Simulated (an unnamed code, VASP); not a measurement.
ScSi2 in VASP and in the unnamed code

File INCAR:

```
  ALGO = Normal
  EDIFF = 1E-7
  EDIFFG = -0.04
  ENCUT = 500
  GGA = PE
  GGA_COMPAT = F
  IBRION = 2
  ISIF = 3
  ISMEAR = 0
  LASPH = T
  LCHARG = F
  LREAL = F
  LWAVE = F
  NELM = 120
  NELMIN = 4
  NSW = 90
  PREC = Accurate
  SIGMA = 0.1
```

KPOINTS

```
k-points
0
Gamma
  6 6 6
```

File POSCAR:

```
ScSi2
1.0
    4.0182756102      0.0000000000      0.0000000000
   -2.0091378051      3.4799287579      0.0000000000
    0.0000000000      0.0000000000      3.6312523531
Sc Si
1 2
Direct
    0.0000000000      0.0000000000      0.0000000000
    0.3333333333      0.6666666667      0.5000000000
    0.6666666667      0.3333333333      0.5000000000
```

Input for the unnamed code:

```yaml
crystal:
  lattice:
    - [4.0182756102, 0.0, 0.0]
    - [-2.0091378051, 3.4799287579, 0.0]
    - [0.0, 0.0, 3.6312523531]
  atoms:
    - { symbol: Sc, position: [0.0, 0.0, 0.0] }
    - { symbol: Si, position: [0.3333333333, 0.6666666667, 0.5] }
    - { symbol: Si, position: [0.6666666667, 0.3333333333, 0.5] }
basis:
  ecutwfc: 420
kpoints:
  mp_grid: { grid: [6, 6, 6] }
hamiltonian:
  xc: pbe
scf:
  occupations: { method: gaussian, width: 0.1 }
  lower_state_search: "off"
output:
  forces: true
  stress: true
  eigenvalues: true
relax:
  adjacent_minimum: "off"
  f_tol: 0.04
  max_steps: 70
  cell: { stress_tol: 0.4 }
```

Alike in both runs: task relaxation of cell and atoms; functional PBE; k mesh 6 × 6 × 6; occupations gaussian, width 0.1 eV; no spin polarisation.

```csv
,VASP,unnamed code
version,VASP 6.6.1,unnamed code
potentials or method,"VASP PAW PBE potentials, release 64 (Sc_sv, Si)","scalar-relativistic, plane waves, PAW"
plane-wave cutoff (eV),500,420
valence electrons in the cell,19,19
```

|  | VASP | unnamed code | unnamed code less VASP |
| --- | --- | --- | --- |
| gap on the k mesh at the Fermi level, each at its own relaxed structure (eV) | none | none | - |
| relaxed volume (Å³/atom) | 16.96 | 16.94 | -0.021 |
| relaxed length of the cell vector where the two differ most in proportion (Å) | 3.616 | 3.603 | -0.0136 |

A gap of «none» marks a metal or a gap that the smearing closes.

Time and hardware:

- unnamed code: 6.9 s of wall time on 1 thread of an Arm Neoverse V1, started by `dft run input.yaml --threads 1 --pin off --max-ram 2560MiB --backend cpu --events-out ev --progress --plain --runs-dir out`.

Each run was timed once on a shared host, so it is rough. The unnamed code's time covers its whole relaxation, of 4 steps. The unnamed code was a development build. These times show the scale of the cost.
